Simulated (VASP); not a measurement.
# RuCl6 in VASP: notebook

The runs below take RuCl6 through single point, with PBE.

All numbers are computed with VASP 6.6.1; they aren't measurements. Logs are shortened: lines on timing, memory, paths and dates and some standing lists are left out, and cuts for length are marked.

**1. The cell of the first run**

The typed cell holds 7 atoms: a = 6.113 Å, b = 6.113 Å, c = 5.642 Å, α = 90.00°, β = 90.00°, γ = 120.00°.

**2. Single point, PBE**

The input, INCAR:

```
SYSTEM = RuCl6
PREC = Accurate
ENCUT = 400
EDIFF = 1E-6
ISMEAR = -1
SIGMA = 0.05
LREAL = .False.
LASPH = .True.
NELM = 120
ALGO = Normal
ISIF = 2
LWAVE = .False.
LCHARG = .False.
GGA = PE
NBANDS = 37
GGA_COMPAT = .False.
```

The input, KPOINTS:

```
regular mesh
0
Gamma
  3 3 3
  0 0 0
```

The input, POSCAR:

```
RuCl6
1.0
    6.1134174900      0.0000002900      0.0000000000
   -3.0567089900      5.2943747000      0.0000000000
    0.0000000000      0.0000000000      5.6423080000
Cl Ru
6 1
Direct
    0.3050439795     -0.0021336020      0.2395909617
    0.3077480212      0.3048439149      0.7687836254
   -0.0011609264      0.3034364002      0.2375534976
    0.6959186544     -0.0013408952      0.7653708376
    0.6932460569      0.6915926821      0.2360796327
    0.0022509799      0.6930529491      0.7673840209
    0.0004766733     -0.0017737695      0.0024847988
```

Potentials or basis: VASP PAW PBE potentials, release 64 (Cl, Ru_pv).

On the command line:

```bash
$ cat potpaw_PBE.64/Cl/POTCAR potpaw_PBE.64/Ru_pv/POTCAR > POTCAR
$ mpirun -np 1 vasp_std > vasp.out
```

OUTCAR:

```text
SYSTEM = RuCl6
   PREC = Accurate
   ENCUT = 400
   EDIFF = 1E-6
   ISMEAR = -1
   LREAL = .False.
   LASPH = .True.
   NELM = 120
   ISIF = 2
   GGA = PE

 ion  position               nearest neighbor table
   1  0.305  0.998  0.240-   7 2.29
   2  0.308  0.305  0.769-   7 2.29
   3  0.999  0.303  0.238-   7 2.29
   4  0.696  0.999  0.765-   7 2.29
   5  0.693  0.692  0.236-   7 2.29
   6  0.002  0.693  0.767-   7 2.29
   7  0.000  0.998  0.002-   5 2.29   3 2.29   2 2.29   6 2.29   1 2.29   4 2.29

  LATTYP: Found a hexagonal cell.
 ALAT       =     6.1134174900
 C/A-ratio  =     0.9229384398

  Lattice vectors:

 A1 = (   6.1134174900,   0.0000002900,   0.0000000000)
 A2 = (  -3.0567089900,   5.2943747000,   0.0000000000)
 A3 = (   0.0000000000,   0.0000000000,   5.6423080000)

Analysis of symmetry for initial positions (statically):
=====================================================================
 Subroutine PRICEL returns:
 Original cell was already a primitive cell.

 Routine SETGRP: Setting up the symmetry group for a
 hexagonal supercell.

 Subroutine GETGRP returns: Found  1 space group operations
 (whereof  1 operations were pure point group operations)
 out of a pool of 24 trial point group operations.

The static configuration has the point symmetry C_1 .

Analysis of symmetry for dynamics (positions and initial velocities):
=====================================================================
 Subroutine PRICEL returns:
 Original cell was already a primitive cell.

 Routine SETGRP: Setting up the symmetry group for a
 hexagonal supercell.

 Subroutine GETGRP returns: Found  1 space group operations
 (whereof  1 operations were pure point group operations)
 out of a pool of 24 trial point group operations.

The dynamic configuration has the point symmetry C_1 .

 Subroutine INISYM returns: Found  1 space group operations
 (whereof  1 operations are pure point group operations),
 and found     1 'primitive' translations

----------------------------------------------------------------------------------------

                                     Primitive cell

  volume of cell :     182.6230

  direct lattice vectors                    reciprocal lattice vectors
     6.113417490  0.000000290  0.000000000     0.163574625  0.094439864  0.000000000
    -3.056708990  5.294374700  0.000000000    -0.000000009  0.188879713  0.000000000
     0.000000000  0.000000000  5.642308000     0.000000000  0.000000000  0.177232438

  length of vectors
     6.113417490  6.113417482  5.642308000     0.188879713  0.188879713  0.177232438

  position of ions in fractional coordinates (direct lattice)
     0.305043979  0.997866398  0.239590962
     0.307748021  0.304843915  0.768783625
     0.998839074  0.303436400  0.237553498
     0.695918654  0.998659105  0.765370838
     0.693246057  0.691592682  0.236079633
     0.002250980  0.693052949  0.767384021
     0.000476673  0.998226231  0.002484799

  ion indices of the primitive-cell ions
   primitive index   ion index
                 1           1
                 2           2
                 3           3
                 4           4
                 5           5
                 6           6
                 7           7

----------------------------------------------------------------------------------------

 KPOINTS: regular mesh

Automatic generation of k-mesh.
 Grid dimensions read from file:
 generate k-points for:    3    3    3

 Generating k-lattice:

  Cartesian coordinates                     Fractional coordinates (reciprocal lattice)
     0.054524875  0.031479955  0.000000000     0.333333333 -0.000000000  0.000000000
    -0.000000003  0.062959904  0.000000000     0.000000000  0.333333333  0.000000000
     0.000000000  0.000000000  0.059077479     0.000000000  0.000000000  0.333333333

  Length of vectors
     0.062959904  0.062959904  0.059077479

  Shift w.r.t. Gamma in fractional coordinates (k-lattice)
     0.000000000  0.000000000  0.000000000

 Subroutine IBZKPT returns following result:
 ===========================================

 Found     14 irreducible k-points:

 Following reciprocal coordinates:
            Coordinates               Weight
  0.000000  0.000000  0.000000      1.000000
  0.333333 -0.000000  0.000000      2.000000
  0.000000  0.333333  0.000000      2.000000
 -0.333333  0.333333  0.000000      2.000000
  0.333333  0.333333  0.000000      2.000000
  0.000000  0.000000  0.333333      2.000000
  0.333333 -0.000000  0.333333      2.000000
  0.000000  0.333333  0.333333      2.000000
 -0.333333  0.333333  0.333333      2.000000
 -0.333333  0.000000  0.333333      2.000000
 -0.000000 -0.333333  0.333333      2.000000
  0.333333 -0.333333  0.333333      2.000000
  0.333333  0.333333  0.333333      2.000000
 -0.333333 -0.333333  0.333333      2.000000
   k-points           NKPTS =     14   k-points in BZ     NKDIM =     14   number of bands    NBANDS=     37
   number of dos      NEDOS =    301   number of ions     NIONS =      7
   total plane-waves  NPLWV =  64000
   dimension x,y,z NGX =    40 NGY =   40 NGZ =   40
   dimension x,y,z NGXF=    80 NGYF=   80 NGZF=   80
   ions per type =               6   1
   NGX,Y,Z   is equivalent  to a cutoff of  10.88, 10.88, 11.79 a.u.
   NGXF,Y,Z  is equivalent  to a cutoff of  21.75, 21.75, 23.57 a.u.
 SYSTEM =  RuCl6
   PREC   = accura    normal or accurate (medium, high low for compatibility)
   ISTART =      0    job   : 0-new  1-cont  2-samecut
   ICHARG =      2    charge: 1-file 2-atom 10-const
   ISPIN  =      1    spin polarized calculation?
   LNONCOLLINEAR =      F non collinear calculations
   LSORBIT =      F    spin-orbit coupling
   LASPH  =      T    aspherical Exc in radial PAW
   ENCUT  =  400.0 eV  29.40 Ry    5.42 a.u.   9.97  9.97  9.20*2*pi/ulx,y,z
   NELM   =    120;   NELMIN=  2; NELMDL= -5     # of ELM steps
   EDIFF  = 0.1E-05   stopping-criterion for ELM
   LREAL  =      F    real-space projection
   EDIFFG = 0.1E-04   stopping-criterion for IOM
   NSW    =      0    number of steps for IOM
   IBRION =     -1    ionic relax: 0-MD 1-quasi-New 2-CG
   NFREE  =      0    steps in history (QN), initial steepest desc. (CG)
   ISIF   =      2    stress and relaxation
   ISYM   =      2    0-nonsym 1-usesym 2-fastsym
   POTIM  = 0.5000    time-step for ionic-motion
   TEBEG  =    0.0;   TEEND  =   0.0 temperature during run
   PSTRESS=    0.0 pullay stress
   NELECT =      56.0000    total number of electrons
   NUPDOWN=      -1.0000    fix difference up-down
   EMIN   =  10.00;   EMAX   =-10.00  energy-range for DOS
   EFERMI =   0.00;   METHOD = LEGACY
   ISMEAR =    -1;   SIGMA  =   0.05  broadening in eV -4-tet -1-fermi 0-gaus
   EFERMI_NEDOS =   21; number of points for ismear=-14 and -15
   IALGO  =     38    algorithm
   IMIX   =      4    mixing-type and parameters
     AMIX     =   0.40;   BMIX     =  1.00
     AMIX_MAG =   1.60;   BMIX_MAG =  1.00
  volume/ion in A,a.u.               =      26.09       176.06
  Fermi-wavevector in a.u.,A,eV,Ry     =   1.103957  2.086177 16.581720  1.218722
  Thomas-Fermi vector in A             =   2.240423
   LORBIT       =      0    0 simple, 1 ext, 2 COOP (PROOUT), +10 PAW based schemes
   GGA     = PE    functional components
   LHFCALC =     F    Hartree Fock is set to
   AEXX    =    0.0000 exact exchange contribution
   IVDW    =     0    specifies the selected vdW correction
   LEPSILON=     F    determine dielectric tensor
   LRPA    =     F    only Hartree local field effects (RPA)
 non-spin polarized calculation
  energy-cutoff  :      400.00
  volume of cell :      182.62
 maximum number of plane-waves:      3360
   NGX = 19   NGY = 19   NGZ = 19

 number of electron      55.9999996 magnetization

 Free energy of the ion-electron system (eV)
  ---------------------------------------------------
  ext. energy  EPLUGINS =         0.00000000
  ---------------------------------------------------
  free energy    TOTEN  =       -22.09849230 eV

  energy without entropy =      -22.03749148  energy(sigma->0) =      -22.06799189

 E-fermi :   0.4317     XC(G=0):  -8.4137

 val. band max:        0.4183194739   @ k =   0.3333   0.3333   0.3333
 cond. band min:       0.5047708215   @ k =  -0.3333   0.3333   0.0000
 fundamental gap:      0.0864513475
 Fermi energy:         0.4317359200

 k-point     1 :       0.0000    0.0000    0.0000
  band No.  band energies     occupation
      1     -43.3026      2.00000
      2     -43.2995      2.00000
      3     -43.2307      2.00000
      4     -14.2669      2.00000
      5     -13.3239      2.00000
      6     -13.3157      2.00000
[... 29 lines left out ...]
     36       9.6721      0.00000
     37       9.9868      0.00000

 k-point     2 :       0.3333   -0.0000    0.0000
  band No.  band energies     occupation
      1     -43.3027      2.00000
      2     -43.2996      2.00000
      3     -43.2306      2.00000
      4     -14.1204      2.00000
      5     -13.4234      2.00000
      6     -13.3338      2.00000
[... 29 lines left out ...]
     36      10.1319      0.00000
     37      10.2455      0.00000

 k-point     3 :       0.0000    0.3333    0.0000
  band No.  band energies     occupation
      1     -43.3027      2.00000
      2     -43.2996      2.00000
      3     -43.2306      2.00000
      4     -14.1195      2.00000
      5     -13.4227      2.00000
      6     -13.3365      2.00000
[... 29 lines left out ...]
     36      10.1343      0.00000
     37      10.2607      0.00000

 k-point     4 :      -0.3333    0.3333    0.0000
  band No.  band energies     occupation
      1     -43.3026      2.00000
      2     -43.2997      2.00000
      3     -43.2306      2.00000
      4     -14.1211      2.00000
      5     -13.4238      2.00000
      6     -13.3316      2.00000
[... 29 lines left out ...]
     36      10.1291      0.00000
     37      10.2201      0.00000
[... 283 lines left out ...]
      1     -43.3026      2.00000
      2     -43.2997      2.00000
      3     -43.2307      2.00000
      4     -13.9973      2.00000
      5     -13.4469      2.00000
      6     -13.3815      2.00000
[... 29 lines left out ...]
     36       9.8641      0.00000
     37      10.2600      0.00000

 k-point    13 :       0.3333    0.3333    0.3333
  band No.  band energies     occupation
      1     -43.3027      2.00000
      2     -43.2996      2.00000
      3     -43.2307      2.00000
      4     -13.8992      2.00000
      5     -13.3963      2.00000
      6     -13.3916      2.00000
[... 29 lines left out ...]
     36       9.5470      0.00000
     37      10.1706      0.00000

 k-point    14 :      -0.3333   -0.3333    0.3333
  band No.  band energies     occupation
      1     -43.3027      2.00000
      2     -43.2997      2.00000
      3     -43.2307      2.00000
      4     -13.9105      2.00000
      5     -13.4662      2.00000
      6     -13.4656      2.00000
[... 29 lines left out ...]
     36       9.6540      0.00000
     37       9.8215      0.00000

------------------------ aborting loop because EDIFF is reached ----------------------------------------

  FORCE on cell =-STRESS in cart. coord.  units (eV):
  Direction    XX          YY          ZZ          XY          YZ          ZX
  --------------------------------------------------------------------------------------
  -------------------------------------------------------------------------------------
  Total       -0.4923937     -0.4925693     -1.2630926      0.0008465     -0.0084557     -0.0189823
  in kB       -4.3198384     -4.3213797    -11.0812877      0.0074261     -0.0741834     -0.1665340
  external PRESSURE =      -6.5741686 kB  Pullay stress =       0.0000000 kB

 VOLUME and BASIS-vectors are now :
 -----------------------------------------------------------------------------
  energy-cutoff  :      400.00
  volume of cell :      182.62
      direct lattice vectors                 reciprocal lattice vectors
     6.113417490  0.000000290  0.000000000     0.163574625  0.094439864  0.000000000
    -3.056708990  5.294374700  0.000000000    -0.000000009  0.188879713  0.000000000
     0.000000000  0.000000000  5.642308000     0.000000000  0.000000000  0.177232438

 POSITION                                       TOTAL-FORCE (eV/Angst)
 -----------------------------------------------------------------------------------
     -1.18533      5.28308      1.35185        -0.025863     -0.000354     -0.020596
      0.94957      1.61396      4.33771        -0.012773     -0.022289      0.016277
      5.17880      1.60651      1.34035         0.012115     -0.021873     -0.017799
      1.20183      5.28728      4.31846         0.027591     -0.000367      0.021326
      2.12411      3.66155      1.33203         0.011613      0.021212     -0.014822
     -2.10470      3.66928      4.32982        -0.014349      0.023392      0.018520
     -3.04837      5.28498      0.01402         0.001666      0.000278     -0.002907
 -----------------------------------------------------------------------------------
    total drift:                                0.000188     -0.000281      0.001053

  FREE ENERGIE OF THE ION-ELECTRON SYSTEM (eV)
  ---------------------------------------------------
  free  energy   TOTEN  =       -22.0984922983 eV

  energy  without entropy=      -22.0374914751  energy(sigma->0) =      -22.06799189
```

Run time: 63 s. Hardware: 1 thread of Intel Xeon 8481C, shared host; peak memory 0.25 GiB.

Results:

| Property | Result |
| --- | --- |
| Free energy | -22.0985 eV |
| Pressure | -0.7 GPa |
| Largest force | 0.035 eV/Å |
| Band gap on the k mesh | zero (bands 28 and 29 overlap by 0.09 eV) |

Forces in eV/Å, atoms in the order of the input:
```
Cl  -0.026  0.000 -0.021
Cl  -0.013 -0.022  0.016
Cl   0.012 -0.022 -0.018
Cl   0.028  0.000  0.021
Cl   0.012  0.021 -0.015
Cl  -0.014  0.023  0.019
Ru   0.002  0.000 -0.003
```

Levels at points of the mesh, in eV from the Fermi level:
| k point | band 24 | band 25 | band 26 | band 27 | band 28 | band 29 | band 30 | band 31 | band 32 | band 33 |
| --- | --- | --- | --- | --- | --- | --- | --- | --- | --- | --- |
| (0.00, 0.00, 0.00) | -0.68 | -0.50 | -0.48 | -0.46 | -0.41 | 0.12 | 0.12 | 2.60 | 2.60 | 7.11 |

Caveat: the k points lie up to 0.40 Å⁻¹ apart.

**3. Single point, PBE**

The input, INCAR:

```
SYSTEM = RuCl6
PREC     = Accurate       ! precision mode
ENCUT    = 400            ! plane-wave cutoff, eV
EDIFF    = 1E-6           ! SCF threshold, eV
ISMEAR   = -1             ! smearing method
SIGMA    = 0.05           ! smearing width, eV
LREAL    = .False.        ! projectors in reciprocal space
LASPH    = .True.         ! aspherical terms in the spheres
NELM     = 120            ! most SCF steps
ALGO     = Normal         ! electronic algorithm
ISIF     = 2              ! what is computed and relaxed
LWAVE    = .False.        ! write WAVECAR
LCHARG   = .True.         ! write CHGCAR
GGA      = PE             ! functional
LELF     = .True.         ! ELF
LVHAR    = .True.       
NBANDS   = 37             ! bands
GGA_COMPAT= .False.
```

KPOINTS is that of step 2.

The input, POSCAR:

```
RuCl6
1.0
    6.1134174900      0.0000002900      0.0000000000
   -3.0567089900      5.2943747000      0.0000000000
    0.0000000000      0.0000000000      5.6423080000
Cl Ru
6 1
Direct
    0.3090964566      0.0005292240      0.2679646343
    0.3066974212      0.3046284032      0.7382335385
    0.0027053584      0.3062682736      0.2674329370
    0.6940109634     -0.0018903462      0.7353800962
    0.6968304351      0.6939193023      0.2653215670
    0.0007753452      0.6921270608      0.7359206552
    0.0016457066     -0.0007279425      0.5018231901
```

Potentials or basis: VASP PAW PBE potentials, release 64 (Cl, Ru_pv).

On the command line:

```bash
$ cat potpaw_PBE.64/Cl/POTCAR potpaw_PBE.64/Ru_pv/POTCAR > POTCAR
$ mpirun -np 1 vasp_std > vasp.out
```

Wall time 77 s (1 thread of Intel Xeon (Emerald Rapids), shared host); peak memory 0.25 GiB.

The run converged. Its results:

| Quantity | Value |
| --- | --- |
| Free energy | -22.0984 eV |
| Pressure | -0.7 GPa |
| Largest force | 0.039 eV/Å |
| Band gap on the k mesh | zero (bands 28 and 29 overlap by 0.09 eV) |

Forces in eV/Å, atoms in the order of the input:
```
Cl  -0.029 -0.001  0.007
Cl  -0.019 -0.030 -0.009
Cl   0.014 -0.026  0.009
Cl   0.038  0.000 -0.006
Cl   0.014  0.026  0.009
Cl  -0.020  0.032 -0.007
Ru   0.002 -0.001 -0.003
```

Stress tensor (GPa, compression positive):
```
-0.48  0.00 -0.01
 0.00 -0.47 -0.01
-0.01 -0.01 -1.03
```

Levels at points of the mesh, in eV from the Fermi level:
```
           k point  band 26  band 27  band 28  band 29  band 30  band 31
(0.00, 0.00, 0.00)    -0.49    -0.46    -0.41     0.12     0.12     2.60
```

Caveat: the k points lie up to 0.40 Å⁻¹ apart.

The gap in the log of VASP goes by the Fermi energy; the results here count the filled bands.